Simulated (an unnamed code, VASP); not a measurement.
**Na: VASP beside the unnamed code**

```xyz
2
Lattice="0.0000 3.2310 3.2310 3.2310 0.0000 3.2310 3.2310 3.2310 0.0000" Properties=species:S:1:pos:R:3 pbc="T T T"
Na   -0.8078   -0.8078   -0.8078
Na    0.8078    0.8078    0.8078
```

Change from the starting cell: volume scaled by 0.7, PAW files.

Alike in both runs: task single point; functional LDA; k mesh 10 × 10 × 10; occupations fermi-dirac, width 0.08 eV; no spin polarisation.

```csv
,VASP,unnamed code
version,VASP 6.6.1,unnamed code
potentials or method,"VASP PAW LDA potentials, release 64 (Na_pv)","PAW with the unnamed code's default frozen-core files, scalar-relativistic"
plane-wave cutoff (eV),520,420
valence electrons in the cell,14,18
```

```tsv
	VASP	unnamed code	unnamed code less VASP
pressure (GPa)	2.4	2.4	+0.03
```

LDA's correlation is that of Perdew and Zunger in VASP and of Perdew and Wang (1992) in the unnamed code. VASP's potentials hold 14 valence electrons a cell and the unnamed code's 18, so a difference there can come from the potentials and not from the codes.

Cost of the runs:

|  | VASP | unnamed code |
| --- | --- | --- |
| wall time | not given | 2.7 s |
| run on | 1 core | 1 thread |
| processor | Intel Xeon Platinum 8275CL (Skylake/Cascade Lake) | Arm Neoverse V1 |
| launch command | `mpirun -np 1 vasp_std > vasp.out` | `dft run input.yaml --threads 1 --pin off --max-ram 2048MiB --backend cpu --events-out ev --progress --plain --runs-dir out` |

Each run was timed once on a host shared with other jobs, which can slow it. A time includes anything else that the run computed. The unnamed code was a development build. These times show the scale of the cost.
